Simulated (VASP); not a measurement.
# B17N18 (a cell with a defect) in VASP: single point with r2SCANh

Aim: the single point of B17N18 (a cell with a defect) with r2SCANh.

Everything below comes from runs of VASP 6.6.1. Logs are shortened: lines on timing, memory, paths and dates and some standing lists are left out, and cuts for length are marked.

## 1. The cell of the first run

The cell holds a defect, 35 atoms: a = 7.465 Å, b = 7.465 Å, c = 6.495 Å, α = 90.00°, β = 90.00°, γ = 120.00°.

## 2. Single point, r2SCANh

Contents of POSCAR:

```
B17N18
1.0
    7.4650312800      0.0000000000      0.0000000000
   -3.7325156400      6.4649067300      0.0000000000
    0.0000000000      0.0000000000      6.4954828800
B N
17 18
Direct
    0.1117743700      0.2204923700      0.2596089900
    0.5668634500      0.4387976300      0.6987109200
    0.1102735500      0.5591350700      0.2507837700
    0.2242290300      0.4292275100      0.7548270200
    0.1060637700      0.8890667600      0.3550694300
    0.2181836100      0.7638978500      0.6831169300
    0.4431326100      0.2261550100      0.3552376900
    0.5682408300      0.1139234400      0.6830944000
    0.4425771900      0.5562837100      0.2346592800
    0.4408254900      0.8914273000      0.2416877800
    0.5601070800      0.7719986100      0.7163522500
    0.7730959900      0.2219797800      0.2508720800
    0.9028500900      0.1078456900      0.7548200400
    0.7731013600      0.5591293300      0.2640365500
    0.8946773700      0.4374586800      0.7682979100
    0.7760038100      0.8897125700      0.2345776700
    0.8933897200      0.7652976600      0.6986634500
    0.1151519200      0.2169233900      0.7736588900
    0.2168667600      0.1153695400      0.3091595800
    0.1182798400      0.5534545100      0.7637116500
    0.2199554300      0.4459236100      0.2370022100
    0.0884732800      0.8369296600      0.5993414100
    0.2215312100      0.7791170300      0.2675916500
    0.4952379100      0.2436938900      0.5994461100
    0.5531269100      0.1106972600      0.2677926600
    0.4494922600      0.5479483500      0.7167775800
    0.5521165000      0.4484494700      0.2691375400
    0.4466709200      0.8854196300      0.6922265100
    0.5530252100      0.7792627900      0.2026654300
    0.7786451500      0.2138208500      0.7637903500
    0.8863312900      0.1123164300      0.2370420600
    0.7828195000      0.5493541000      0.7678045100
    0.8859169000      0.4463220500      0.2630434800
    0.7841324000      0.8826052500      0.7166484100
    0.8838292300      0.7801408900      0.2688575300
```

Contents of INCAR.step1:

```
PREC = Accurate
ENCUT = 580
EDIFF = 1E-5
ISMEAR = -1
SIGMA = 0.01
LREAL = Auto
LASPH = True
NELM = 120
ALGO = Normal
ISIF = 2
LWAVE = True
LCHARG = False
GGA = PE
NELECT = 144.0
NBANDS = 94
GGA_COMPAT = False
```

Contents of INCAR.step2:

```
PREC = Accurate
ENCUT = 580
EDIFF = 1E-6
ISMEAR = -1
SIGMA = 0.01
LREAL = Auto
LASPH = True
NELM = 120
ALGO = Normal
ISIF = 2
LWAVE = False
LCHARG = False
METAGGA = R2SCAN
LHFCALC = True
AEXX = 0.1
LMIXTAU = True
PRECFOCK = Fast
ISTART = 1
NELECT = 144.0
NBANDS = 94
GGA_COMPAT = False
```

Contents of KPOINTS:

```
Automatic mesh
0
Gamma
  1 1 1
```

Potentials or basis: VASP PAW PBE potentials, release 64 (B, N).

Command:

```bash
> cat potpaw_PBE.64/B/POTCAR potpaw_PBE.64/N/POTCAR > POTCAR
> cp INCAR.step1 INCAR
> mpirun -np 1 vasp_gam > vasp.out
> cp INCAR.step2 INCAR
> mpirun -np 1 vasp_gam > vasp.out
```

OUTCAR:

```text
PREC = Accurate
   ENCUT = 580
   EDIFF = 1E-6
   ISMEAR = -1
   LREAL = Auto
   LASPH = True
   NELM = 120
   ISIF = 2
   METAGGA = R2SCAN
   LHFCALC = True
   AEXX = 0.1
   PRECFOCK = Fast
   ISTART = 1
   NELECT = 144.0

 ion  position               nearest neighbor table
   1  0.112  0.220  0.260-  19 1.40  21 1.47  31 1.47
   2  0.567  0.439  0.699-  24 1.43  32 1.47  26 1.47
   3  0.110  0.559  0.251-  23 1.43  21 1.44  33 1.45
   4  0.224  0.429  0.755-  18 1.38  26 1.48  20 1.49
   5  0.106  0.889  0.355-  19 1.49  35 1.54  23 1.56  22 1.62
   6  0.218  0.764  0.683-  22 1.43  20 1.46  28 1.48
   7  0.443  0.226  0.355-  19 1.49  27 1.54  25 1.56  24 1.62
   8  0.568  0.114  0.683-  24 1.43  30 1.46  28 1.48
   9  0.443  0.556  0.235-  27 1.42  21 1.44  29 1.46
  10  0.441  0.891  0.242-  25 1.43  23 1.43  29 1.47
  11  0.560  0.772  0.716-  34 1.45  26 1.45  28 1.47
  12  0.773  0.222  0.251-  25 1.43  31 1.44  33 1.45
  13  0.903  0.108  0.755-  18 1.38  34 1.48  30 1.49
  14  0.773  0.559  0.264-  27 1.43  35 1.43  33 1.46
  15  0.895  0.437  0.768-  20 1.45  30 1.45  32 1.45
  16  0.776  0.890  0.235-  35 1.42  31 1.44  29 1.46
  17  0.893  0.765  0.699-  22 1.43  32 1.47  34 1.47
  18  0.115  0.217  0.774-  13 1.38   4 1.38
  19  0.217  0.115  0.309-   1 1.40   7 1.49   5 1.49
  20  0.118  0.553  0.764-  15 1.45   6 1.46   4 1.49
  21  0.220  0.446  0.237-   9 1.44   3 1.44   1 1.47
  22  0.088  0.837  0.599-  17 1.43   6 1.43   5 1.62
  23  0.222  0.779  0.268-   3 1.43  10 1.43   5 1.56
  24  0.495  0.244  0.599-   2 1.43   8 1.43   7 1.62
[... 9 lines left out ...]
  34  0.784  0.883  0.717-  11 1.45  17 1.47  13 1.48
  35  0.884  0.780  0.269-  16 1.42  14 1.43   5 1.54

  LATTYP: Found a hexagonal cell.
 ALAT       =     7.4650312800
 C/A-ratio  =     0.8701213212

  Lattice vectors:

 A1 = (   7.4650312800,   0.0000000000,   0.0000000000)
 A2 = (  -3.7325156400,   6.4649067300,   0.0000000000)
 A3 = (   0.0000000000,   0.0000000000,   6.4954828800)

Analysis of symmetry for initial positions (statically):
=====================================================================
 Subroutine PRICEL returns:
 Original cell was already a primitive cell.

 Routine SETGRP: Setting up the symmetry group for a
 hexagonal supercell.

 Subroutine GETGRP returns: Found  1 space group operations
 (whereof  1 operations were pure point group operations)
 out of a pool of 24 trial point group operations.

The static configuration has the point symmetry C_1 .

Analysis of symmetry for dynamics (positions and initial velocities):
=====================================================================
 Subroutine PRICEL returns:
 Original cell was already a primitive cell.

 Routine SETGRP: Setting up the symmetry group for a
 hexagonal supercell.

 Subroutine GETGRP returns: Found  1 space group operations
 (whereof  1 operations were pure point group operations)
 out of a pool of 24 trial point group operations.

The dynamic configuration has the point symmetry C_1 .

 Subroutine INISYM returns: Found  1 space group operations
 (whereof  1 operations are pure point group operations),
 and found     1 'primitive' translations

----------------------------------------------------------------------------------------

                                     Primitive cell

  volume of cell :     313.4768

  direct lattice vectors                    reciprocal lattice vectors
     7.465031280  0.000000000  0.000000000     0.133957912  0.077340636  0.000000000
    -3.732515640  6.464906730  0.000000000     0.000000000  0.154681273  0.000000000
     0.000000000  0.000000000  6.495482880     0.000000000  0.000000000  0.153953142

  length of vectors
     7.465031280  7.465031281  6.495482880     0.154681273  0.154681273  0.153953142

  position of ions in fractional coordinates (direct lattice)
     0.111774370  0.220492370  0.259608990
     0.566863450  0.438797630  0.698710920
     0.110273550  0.559135070  0.250783770
     0.224229030  0.429227510  0.754827020
     0.106063770  0.889066760  0.355069430
     0.218183610  0.763897850  0.683116930
[... 27 lines left out ...]
     0.784132400  0.882605250  0.716648410
     0.883829230  0.780140890  0.268857530

  ion indices of the primitive-cell ions
   primitive index   ion index
                 1           1
                 2           2
                 3           3
                 4           4
                 5           5
                 6           6
[... 27 lines left out ...]
                34          34
                35          35

----------------------------------------------------------------------------------------

 KPOINTS: Automatic mesh

Automatic generation of k-mesh.
 Grid dimensions read from file:
 generate k-points for:    1    1    1

 Generating k-lattice:

  Cartesian coordinates                     Fractional coordinates (reciprocal lattice)
     0.133957912  0.077340636  0.000000000     1.000000000  0.000000000  0.000000000
     0.000000000  0.154681273  0.000000000     0.000000000  1.000000000  0.000000000
     0.000000000  0.000000000  0.153953142     0.000000000  0.000000000  1.000000000

  Length of vectors
     0.154681273  0.154681273  0.153953142

  Shift w.r.t. Gamma in fractional coordinates (k-lattice)
     0.000000000  0.000000000  0.000000000

 Subroutine IBZKPT returns following result:
 ===========================================

 Found      1 irreducible k-points:

 Following reciprocal coordinates:
            Coordinates               Weight
  0.000000  0.000000  0.000000      1.000000
   k-points           NKPTS =      1   k-points in BZ     NKDIM =      1   number of bands    NBANDS=     94
   number of dos      NEDOS =    301   number of ions     NIONS =     35
   total plane-waves  NPLWV = 194400
   dimension x,y,z NGX =    60 NGY =   60 NGZ =   54
   dimension x,y,z NGXF=   120 NGYF=  120 NGZF=  108
   ions per type =              17  18
   NGX,Y,Z   is equivalent  to a cutoff of  13.36, 13.36, 13.82 a.u.
   NGXF,Y,Z  is equivalent  to a cutoff of  26.72, 26.72, 27.64 a.u.
 SYSTEM =  unknown system
   PREC   = accura    normal or accurate (medium, high low for compatibility)
   ISTART =      1    job   : 0-new  1-cont  2-samecut
   ICHARG =      0    charge: 1-file 2-atom 10-const
   ISPIN  =      1    spin polarized calculation?
   LNONCOLLINEAR =      F non collinear calculations
   LSORBIT =      F    spin-orbit coupling
   LASPH  =      T    aspherical Exc in radial PAW
   ENCUT  =  580.0 eV  42.63 Ry    6.53 a.u.  14.66 14.66 12.76*2*pi/ulx,y,z
   NELM   =    120;   NELMIN=  2; NELMDL=  0     # of ELM steps
   EDIFF  = 0.1E-05   stopping-criterion for ELM
   LREAL  =      T    real-space projection
   EDIFFG = 0.1E-04   stopping-criterion for IOM
   NSW    =      0    number of steps for IOM
   IBRION =     -1    ionic relax: 0-MD 1-quasi-New 2-CG
   NFREE  =      0    steps in history (QN), initial steepest desc. (CG)
   ISIF   =      2    stress and relaxation
   ISYM   =      3    0-nonsym 1-usesym 2-fastsym
   POTIM  = 0.5000    time-step for ionic-motion
   TEBEG  =    0.0;   TEEND  =   0.0 temperature during run
   PSTRESS=    0.0 pullay stress
   NELECT =     144.0000    total number of electrons
   NUPDOWN=      -1.0000    fix difference up-down
   EMIN   =  10.00;   EMAX   =-10.00  energy-range for DOS
   EFERMI =   0.00;   METHOD = LEGACY
   ISMEAR =    -1;   SIGMA  =   0.01  broadening in eV -4-tet -1-fermi 0-gaus
   EFERMI_NEDOS =   21; number of points for ismear=-14 and -15
   IALGO  =     38    algorithm
   IMIX   =      1    mixing-type and parameters
     AMIX     =   0.40;   BMIX     =  1.00
     AMIX_MAG =   1.60;   BMIX_MAG =  1.00
  volume/ion in A,a.u.               =       8.96        60.44
  Fermi-wavevector in a.u.,A,eV,Ry     =   1.263166  2.387038 21.709310  1.595589
  Thomas-Fermi vector in A             =   2.396537
   LORBIT       =      0    0 simple, 1 ext, 2 COOP (PROOUT), +10 PAW based schemes
   METAGGA = R2SCAN    functional components
   LHFCALC =     T    Hartree Fock is set to
   PRECFOCK=fast      Normal, Fast or Accurate (Low or Medium for compatibility)
   ENCUT4O =  -1.0   cutoff for four orbital integrals eV
   NKREDX  =     1    reduce k-point grid by
   NKREDY  =     1    reduce k-point grid by
   NKREDZ  =     1    reduce k-point grid by
   AEXX    =    0.1000 exact exchange contribution
   HFSCREEN=    0.0000 screening length (either q_TF or 0.3 A-1)
   HFSCREENC=   0.0000 screening length for correlation (either q_TF or 0.3 A-1)
   ENCUTFOCK=  -1.0 apply spherical cutoff to Coloumb kernel
   IVDW    =     0    specifies the selected vdW correction
   LEPSILON=     F    determine dielectric tensor
   LRPA    =     F    only Hartree local field effects (RPA)
 non-spin polarized calculation
  energy-cutoff  :      580.00
  volume of cell :      313.48
 maximum number of plane-waves:      4996
 NGX is ok and might be reduce to    60
  NGX = 30; NGY = 30; NGZ = 28

 number of electron     144.0000001 magnetization

 Free energy of the ion-electron system (eV)
  ---------------------------------------------------
  ext. energy  EPLUGINS =         0.00000000
  ---------------------------------------------------
  free energy    TOTEN  =      -340.79287475 eV

  energy without entropy =     -340.79287475  energy(sigma->0) =     -340.79287475

 E-fermi :   3.4494     XC(G=0):  -9.9532

 val. band max:        3.1619733374   @ k =   0.0000   0.0000   0.0000
 cond. band min:       7.4504847660   @ k =   0.0000   0.0000   0.0000
 fundamental gap:      4.2885114286
 Fermi energy:         3.4494135863

 k-point     1 :       0.0000    0.0000    0.0000
  band No.  band energies     occupation
      1     -17.8284      2.00000
      2     -17.1910      2.00000
      3     -15.8820      2.00000
      4     -15.7851      2.00000
      5     -15.7464      2.00000
      6     -15.6555      2.00000
[... 76 lines left out ...]
     83      10.1961      0.00000
     84      10.3206      0.00000
 [bands above 84 left out]

------------------------ aborting loop because EDIFF is reached ----------------------------------------

  FORCE on cell =-STRESS in cart. coord.  units (eV):
  Direction    XX          YY          ZZ          XY          YZ          ZX
  --------------------------------------------------------------------------------------
  -------------------------------------------------------------------------------------
  Total       15.9802776     17.5954212     29.7748236      1.4289425      0.0613921     -0.0964204
  in kB       81.6750793     89.9300662    152.1789003      7.3033142      0.3137745     -0.4928038
  external PRESSURE =     107.9280152 kB  Pullay stress =       0.0000000 kB

 VOLUME and BASIS-vectors are now :
 -----------------------------------------------------------------------------
  energy-cutoff  :      580.00
  volume of cell :      313.48
      direct lattice vectors                 reciprocal lattice vectors
     7.465031280  0.000000000  0.000000000     0.133957912  0.077340636  0.000000000
    -3.732515640  6.464906730  0.000000000     0.000000000  0.154681273  0.000000000
     0.000000000  0.000000000  6.495482880     0.000000000  0.000000000  0.153953142

 POSITION                                       TOTAL-FORCE (eV/Angst)
 -----------------------------------------------------------------------------------
      0.01141      1.42546      1.68629         0.085313     -0.055453      0.027326
      2.59383      2.83679      4.53846        -0.007808     -0.096253     -0.047581
     -1.26378      3.61476      1.62896         0.019044      0.071222      0.025743
      0.07178      2.77492      4.90297        -0.003976     -0.198329      0.006151
     -2.52669      5.74773      2.30635        -0.005850      0.045831      0.018480
     -1.22251      4.93853      4.43717        -0.091603      0.045034     -0.021196
[... 27 lines left out ...]
      2.55923      5.70596      4.65498        -0.043364     -0.036539      0.020664
      3.68592      5.04354      1.74636        -0.115348     -0.071380     -0.001006
 -----------------------------------------------------------------------------------
    total drift:                               -0.004355     -0.022298      0.004942

  FREE ENERGIE OF THE ION-ELECTRON SYSTEM (eV)
  ---------------------------------------------------
  free  energy   TOTEN  =      -340.7928747471 eV

  energy  without entropy=     -340.7928747471  energy(sigma->0) =     -340.79287475
```

It took 8 min on 1 thread of Intel Xeon 8481C, shared host; peak memory 0.54 GiB.

What came out:

| Property | Result |
| --- | --- |
| Free energy | -340.7929 eV |
| Largest force | 0.362 eV/Å |

Forces on the atoms (eV/Å):
```
B    0.085 -0.055  0.027
B   -0.008 -0.096 -0.048
B    0.019  0.071  0.026
B   -0.004 -0.198  0.006
B   -0.006  0.046  0.018
B   -0.092  0.045 -0.021
B   -0.039 -0.016  0.015
B   -0.085  0.061 -0.011
B    0.043 -0.054  0.017
B   -0.058  0.035  0.014
B    0.019 -0.017 -0.020
B   -0.049 -0.057  0.026
B    0.168  0.104  0.003
B   -0.068  0.041 -0.017
B   -0.018  0.004 -0.087
B    0.067 -0.016  0.018
B    0.072  0.055 -0.052
N   -0.312  0.182 -0.025
N   -0.083  0.049 -0.007
N    0.006 -0.003 -0.066
N   -0.015  0.011  0.042
N    0.019 -0.193  0.123
N    0.132 -0.091 -0.025
N    0.172  0.077  0.119
N    0.144 -0.065 -0.030
N    0.008  0.066  0.017
N    0.002  0.135 -0.007
N    0.051 -0.025 -0.012
N   -0.004  0.000  0.097
N    0.008 -0.001 -0.070
N   -0.017  0.011  0.040
N   -0.013  0.011 -0.123
N    0.016 -0.007 -0.006
N   -0.043 -0.037  0.021
N   -0.115 -0.071 -0.001
```

Levels at points of the mesh, in eV from the Fermi level:
| k point | band 69 | band 70 | band 71 | band 72 | band 73 | band 74 | band 75 | band 76 |
| --- | --- | --- | --- | --- | --- | --- | --- | --- |
| (0.00, 0.00, 0.00) | -1.60 | -1.25 | -1.12 | -0.29 | 4.00 | 4.58 | 4.75 | 4.91 |

Caveat: the k points lie up to 0.97 Å⁻¹ apart, too coarse for converged energies, forces and pressures; the cell carries a net charge on a neutralising background, which shifts energy and pressure; the cell is charged against a uniform background, so pressure and absolute levels hang on convention; the PAW data sets were made with another functional, which shifts forces and pressure a little.
